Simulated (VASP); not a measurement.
# CrCuO2 (R-3m) in VASP: further runs

Runs on CrCuO2. Level: PBEsol. Tasks: single point.

All numbers are computed with VASP 6.6.1; they aren't measurements. Logs are shortened: lines on timing, memory, paths and dates and some standing lists are left out, and cuts for length are marked.

### Step 1. The cell of the first run

The structure is trigonal, space group R-3m (No. 166). The conventional cell has a = 2.973 Å, b = 2.973 Å, c = 17.100 Å, α = 90.00°, β = 90.00°, γ = 120.00°. Within 2.6 Å of Cr (site symmetry -3m) lie 6 O at 1.99 Å. Within 2.4 Å of Cu (site symmetry -3m) lie 2 O at 1.85 Å. O (site symmetry 3m) has 1 Cu at 1.85 Å and 3 Cr at 1.99 Å within 2.4 Å.

### Step 2. Single point, PBEsol, collinear spin, ferromagnetic start

File INCAR:

```
ALGO = Normal
EDIFF = 1E-6
ENCUT = 600
GGA = PS
GGA_COMPAT = False
ISIF = 2
ISMEAR = -1
ISPIN = 2
LASPH = True
LCHARG = False
LMAXMIX = 4
LORBIT = 11
LREAL = False
LWAVE = False
MAGMOM = 2.1 0 0 0
NBANDS = 30
NELM = 200
NUPDOWN = 2.1
PREC = Accurate
SIGMA = 0.08
```

File KPOINTS:

```
k-points
0
Gamma
  11 11 11
```

File POSCAR:

```
CrCuO2
1.0
    1.4867000000      0.8583466452      5.7000000000
   -1.4867000000      0.8583466452      5.7000000000
    0.0000000000     -1.7166932904      5.7000000000
Cr Cu O
1 1 2
Direct
    0.5000000000      0.5000000000      0.5000000000
    0.0000000000      0.0000000000      0.0000000000
    0.1079200000      0.1079200000      0.1079200000
    0.8920800000      0.8920800000      0.8920800000
```

Potentials or basis: VASP PAW PBE potentials, release 64 (Cr_pv, Cu, O).

On the command line:

```bash
cat potpaw_PBE.64/Cr_pv/POTCAR potpaw_PBE.64/Cu/POTCAR potpaw_PBE.64/O/POTCAR > POTCAR
mpirun -np 1 vasp_std > vasp.out
```

OUTCAR:

```text
EDIFF = 1E-6
   ENCUT = 600
   GGA = PS
   ISIF = 2
   ISMEAR = -1
   ISPIN = 2
   LASPH = True
   LORBIT = 11
   LREAL = False
   NELM = 200
   NUPDOWN = 2.1
   PREC = Accurate

 ion  position               nearest neighbor table
   1  0.500  0.500  0.500-   3 1.99   4 1.99   3 1.99   3 1.99   4 1.99   4 1.99
   2  0.000  0.000  0.000-   3 1.85   4 1.85
   3  0.108  0.108  0.108-   2 1.85   1 1.99   1 1.99   1 1.99
   4  0.892  0.892  0.892-   2 1.85   1 1.99   1 1.99   1 1.99

  LATTYP: Found a trigonal (rhomboedric) cell.
 ALAT       =     5.9529014651
 COS(alpha) =     0.8752561078

  Lattice vectors:

 A1 = (   1.4867000000,   0.8583466452,   5.7000000000)
 A2 = (  -1.4867000000,   0.8583466452,   5.7000000000)
 A3 = (   0.0000000000,  -1.7166932904,   5.7000000000)

Analysis of symmetry for initial positions (statically):
=====================================================================
 Subroutine PRICEL returns:
 Original cell was already a primitive cell.

 Routine SETGRP: Setting up the symmetry group for a
 trigonal (rhombohedral) supercell.

 Subroutine GETGRP returns: Found 12 space group operations
 (whereof 12 operations were pure point group operations)
 out of a pool of 12 trial point group operations.

The static configuration has the point symmetry D_3d.

Analysis of symmetry for dynamics (positions and initial velocities):
=====================================================================
 Subroutine PRICEL returns:
 Original cell was already a primitive cell.

 Routine SETGRP: Setting up the symmetry group for a
 trigonal (rhombohedral) supercell.

 Subroutine GETGRP returns: Found 12 space group operations
 (whereof 12 operations were pure point group operations)
 out of a pool of 12 trial point group operations.

The dynamic configuration has the point symmetry D_3d.

Analysis of structural, dynamic, and magnetic symmetry:
=====================================================================
 Subroutine PRICEL returns:
 Original cell was already a primitive cell.

 Routine SETGRP: Setting up the symmetry group for a
 trigonal (rhombohedral) supercell.

 Subroutine GETGRP returns: Found 12 space group operations
 (whereof 12 operations were pure point group operations)
 out of a pool of 12 trial point group operations.

The overall configuration has the point symmetry D_3d.

 Subroutine INISYM returns: Found 12 space group operations
 (whereof 12 operations are pure point group operations),
 and found     1 'primitive' translations

----------------------------------------------------------------------------------------

                                     Primitive cell

  volume of cell :      43.6428

  direct lattice vectors                    reciprocal lattice vectors
     1.486700000  0.858346645  5.700000000     0.336315329  0.194171746  0.058479532
    -1.486700000  0.858346645  5.700000000    -0.336315329  0.194171746  0.058479532
     0.000000000 -1.716693290  5.700000000     0.000000000 -0.388343492  0.058479532

  length of vectors
     5.952901465  5.952901465  5.952901465     0.392721941  0.392721941  0.392721941

  position of ions in fractional coordinates (direct lattice)
     0.500000000  0.500000000  0.500000000
     0.000000000  0.000000000  0.000000000
     0.107920000  0.107920000  0.107920000
     0.892080000  0.892080000  0.892080000

  ion indices of the primitive-cell ions
   primitive index   ion index
                 1           1
                 2           2
                 3           3
                 4           4

----------------------------------------------------------------------------------------

 KPOINTS: k-points

Automatic generation of k-mesh.
 Grid dimensions read from file:
 generate k-points for:   11   11   11

 Generating k-lattice:

  Cartesian coordinates                     Fractional coordinates (reciprocal lattice)
     0.030574121  0.017651977  0.005316321     0.090909091  0.000000000  0.000000000
    -0.030574121  0.017651977  0.005316321     0.000000000  0.090909091  0.000000000
     0.000000000 -0.035303954  0.005316321     0.000000000  0.000000000  0.090909091

  Length of vectors
     0.035701995  0.035701995  0.035701995

  Shift w.r.t. Gamma in fractional coordinates (k-lattice)
     0.000000000  0.000000000  0.000000000

 Subroutine IBZKPT returns following result:
 ===========================================

 Found    146 irreducible k-points:

 Following reciprocal coordinates:
            Coordinates               Weight
  0.000000  0.000000  0.000000      1.000000
  0.090909  0.000000  0.000000      6.000000
  0.181818 -0.000000  0.000000      6.000000
  0.272727  0.000000  0.000000      6.000000
  0.363636  0.000000  0.000000      6.000000
  0.454545  0.000000  0.000000      6.000000
[... 16 lines left out ...]
 -0.272727  0.181818  0.000000     12.000000
 -0.181818  0.181818  0.000000      6.000000
 [... further k-points ...]
   k-points           NKPTS =    146   k-points in BZ     NKDIM =    146   number of bands    NBANDS=     30
   number of dos      NEDOS =    301   number of ions     NIONS =      4
   total plane-waves  NPLWV = 110592
   dimension x,y,z NGX =    48 NGY =   48 NGZ =   48
   dimension x,y,z NGXF=    96 NGYF=   96 NGZF=   96
   ions per type =               1   1   2
   NGX,Y,Z   is equivalent  to a cutoff of  13.40, 13.40, 13.40 a.u.
   NGXF,Y,Z  is equivalent  to a cutoff of  26.81, 26.81, 26.81 a.u.
 SYSTEM =  unknown system
   PREC   = accura    normal or accurate (medium, high low for compatibility)
   ISTART =      0    job   : 0-new  1-cont  2-samecut
   ICHARG =      2    charge: 1-file 2-atom 10-const
   ISPIN  =      2    spin polarized calculation?
   LNONCOLLINEAR =      F non collinear calculations
   LSORBIT =      F    spin-orbit coupling
   LASPH  =      T    aspherical Exc in radial PAW
   ENCUT  =  600.0 eV  44.10 Ry    6.64 a.u.  11.89 11.89 11.89*2*pi/ulx,y,z
   NELM   =    200;   NELMIN=  2; NELMDL= -5     # of ELM steps
   EDIFF  = 0.1E-05   stopping-criterion for ELM
   LREAL  =      F    real-space projection
   EDIFFG = 0.1E-04   stopping-criterion for IOM
   NSW    =      0    number of steps for IOM
   IBRION =     -1    ionic relax: 0-MD 1-quasi-New 2-CG
   NFREE  =      0    steps in history (QN), initial steepest desc. (CG)
   ISIF   =      2    stress and relaxation
   ISYM   =      2    0-nonsym 1-usesym 2-fastsym
   POTIM  = 0.5000    time-step for ionic-motion
   TEBEG  =    0.0;   TEEND  =   0.0 temperature during run
   PSTRESS=    0.0 pullay stress
   NELECT =      35.0000    total number of electrons
   NUPDOWN=       2.1000    fix difference up-down
   EMIN   =  10.00;   EMAX   =-10.00  energy-range for DOS
   EFERMI =   0.00;   METHOD = LEGACY
   ISMEAR =    -1;   SIGMA  =   0.08  broadening in eV -4-tet -1-fermi 0-gaus
   EFERMI_NEDOS =   21; number of points for ismear=-14 and -15
   IALGO  =     38    algorithm
   IMIX   =      4    mixing-type and parameters
     AMIX     =   0.40;   BMIX     =  1.00
     AMIX_MAG =   1.60;   BMIX_MAG =  1.00
  volume/ion in A,a.u.               =      10.91        73.63
  Fermi-wavevector in a.u.,A,eV,Ry     =   1.520992  2.874257 31.475925  2.313415
  Thomas-Fermi vector in A             =   2.629767
   LORBIT       =     11    0 simple, 1 ext, 2 COOP (PROOUT), +10 PAW based schemes
   GGA     = PS    functional components
   LHFCALC =     F    Hartree Fock is set to
   AEXX    =    0.0000 exact exchange contribution
   IVDW    =     0    specifies the selected vdW correction
   LEPSILON=     F    determine dielectric tensor
   LRPA    =     F    only Hartree local field effects (RPA)
 spin polarized calculation
  energy-cutoff  :      600.00
  volume of cell :       43.64
 maximum number of plane-waves:      1475
   NGX = 23   NGY = 23   NGZ = 23

 number of electron      34.9999997 magnetization       2.0999999

 Free energy of the ion-electron system (eV)
  ---------------------------------------------------
  ext. energy  EPLUGINS =         0.00000000
  ---------------------------------------------------
  free energy    TOTEN  =       -30.12567677 eV

  energy without entropy =      -30.02800586  energy(sigma->0) =      -30.07684131

 E-fermi :   7.0530     XC(G=0): -11.8900

 val. band max:        7.0480563975   @ k =  -0.2727  -0.2727   0.0909
 cond. band min:       5.8993688910   @ k =  -0.2727   0.2727   0.0000
 fundamental gap:     -1.1486875065
 Fermi energy:         5.8975880895

 spin component 1

 k-point     1 :       0.0000    0.0000    0.0000
  band No.  band energies     occupation
      1     -38.1231      1.00000
      2     -38.1181      1.00000
      3     -38.1181      1.00000
      4     -14.4044      1.00000
      5     -12.8695      1.00000
      6      -2.4474      1.00000
[... 757 lines left out ...]
     28      18.9406      0.00000
     29      20.1464      0.00000

 [... further k-points ...]

 spin component 2

 k-point     1 :       0.0000    0.0000    0.0000
  band No.  band energies     occupation
      1     -35.9651      1.00000
      2     -35.9651      1.00000
      3     -35.9531      1.00000
      4     -14.3616      1.00000
      5     -12.8637      1.00000
      6      -2.2281      1.00000
[... 757 lines left out ...]
     28      19.4832      0.00000
     29      20.6663      0.00000

 [... further k-points ...]

 [bands above 29 left out]

------------------------ aborting loop because EDIFF is reached ----------------------------------------

  FORCE on cell =-STRESS in cart. coord.  units (eV):
  Direction    XX          YY          ZZ          XY          YZ          ZX
  --------------------------------------------------------------------------------------
  -------------------------------------------------------------------------------------
  Total       -2.4223696     -2.4223696     -0.6877791      0.0000000      0.0000000      0.0000000
  in kB      -88.9280616    -88.9280616    -25.2491884      0.0000000      0.0000000      0.0000000
  external PRESSURE =     -67.7017706 kB  Pullay stress =       0.0000000 kB

 VOLUME and BASIS-vectors are now :
 -----------------------------------------------------------------------------
  energy-cutoff  :      600.00
  volume of cell :       43.64
      direct lattice vectors                 reciprocal lattice vectors
     1.486700000  0.858346645  5.700000000     0.336315329  0.194171746  0.058479532
    -1.486700000  0.858346645  5.700000000    -0.336315329  0.194171746  0.058479532
     0.000000000 -1.716693290  5.700000000     0.000000000 -0.388343492  0.058479532

 POSITION                                       TOTAL-FORCE (eV/Angst)
 -----------------------------------------------------------------------------------
      0.00000      0.00000      8.55000         0.000000      0.000000      0.000000
      0.00000      0.00000      0.00000         0.000000      0.000000      0.000000
      0.00000      0.00000      1.84543         0.000000      0.000000      0.051930
      0.00000      0.00000     15.25457         0.000000     -0.000000     -0.051930
 -----------------------------------------------------------------------------------
    total drift:                                0.000000      0.000000     -0.000000

  FREE ENERGIE OF THE ION-ELECTRON SYSTEM (eV)
  ---------------------------------------------------
  free  energy   TOTEN  =       -30.1256767669 eV

  energy  without entropy=      -30.0280058627  energy(sigma->0) =      -30.07684131

 total charge

# of ion       s       p       d       tot
------------------------------------------
    1        0.295   6.349   4.120  10.764
    2        0.429   0.326   9.202   9.958
    3        1.546   3.467   0.000   5.013
    4        1.546   3.467   0.000   5.013
--------------------------------------------------
tot          3.817  13.609  13.321  30.748

 magnetization (x)

# of ion       s       p       d       tot
------------------------------------------
    1        0.017   0.018   2.071   2.107
    2        0.006  -0.002  -0.036  -0.033
    3       -0.002  -0.019   0.000  -0.022
    4       -0.002  -0.019   0.000  -0.022
--------------------------------------------------
tot          0.019  -0.023   2.035   2.031
```

Run time: 14 min. Hardware: 1 thread of Intel Xeon Platinum 8488C (Sapphire Rapids), shared host; peak memory 0.65 GiB.

What came out:

```yaml
Free_energy: -30.1257 eV
Pressure: -6.8 GPa
Largest_force: 0.052 eV/Å
Net_moment: 2.10 μB per cell
Site_moments: Cr +2.11; Cu -0.03; O -0.02 μB
Valence_electrons_inside_the_program's_atomic_spheres: Cr 10.76; Cu 9.96; O 5.01
```

Forces on the atoms (eV/Å):
```
Cr   0.000  0.000  0.000
Cu   0.000  0.000  0.000
O    0.000  0.000  0.052
O    0.000  0.000 -0.052
```

Caveat: the stress differs along the axes, from -9 to -3 GPa; the PAW data sets were made with another functional, which shifts forces and pressure a little; the total moment is fixed, so each spin has its own Fermi level and the state may be an excited one.

### Step 3. Single point, PBEsol, collinear spin, ferromagnetic start

File INCAR:

```
PREC = Accurate
ENCUT = 600
EDIFF = 1E-6
ISMEAR = -1
SIGMA = 0.08
LREAL = False
LASPH = True
NELM = 200
ALGO = Normal
ISIF = 2
LWAVE = False
LCHARG = True
ISPIN = 2
MAGMOM = 3.3 0 0 0
LORBIT = 11
NUPDOWN = 3.3
LMAXMIX = 4
GGA = PS
LELF = True
LVHAR = True
NBANDS = 30
GGA_COMPAT = False
```

File KPOINTS:

```
regular mesh
0
Gamma
  11 11 11
```

POSCAR is that of step 2.

Potentials or basis: VASP PAW PBE potentials, release 64 (Cr_pv, Cu, O).

On the command line:

```bash
cat potpaw_PBE.64/Cr_pv/POTCAR potpaw_PBE.64/Cu/POTCAR potpaw_PBE.64/O/POTCAR > POTCAR
mpirun -np 1 vasp_std > vasp.out
```

Run time: 33 min. Hardware: 1 thread of Oxide Virtual Turin-like, shared host; peak memory 0.62 GiB.

Results (log left out):

| Item | Value |
| --- | --- |
| Free energy | -30.3473 eV |
| Pressure | -1.2 GPa |
| Largest force | 0.066 eV/Å |
| Net moment | 3.30 μB per cell |
| Site moments | Cr +2.90; Cu +0.20; O +0.01 μB |
| Valence electrons inside the program's atomic spheres | Cr 10.77; Cu 9.94; O 5.03 |

Forces on the atoms (eV/Å):
```
Cr   0.000  0.000  0.000
Cu   0.000  0.000  0.000
O    0.000  0.000 -0.066
O    0.000  0.000  0.066
```

Stress tensor (GPa, compression positive):
```
-0.56  0.00  0.00
 0.00 -0.56  0.00
 0.00  0.00 -2.48
```

Caveat: the PAW data sets were made with another functional, which shifts forces and pressure a little; the total moment is fixed, so each spin has its own Fermi level and the state may be an excited one.
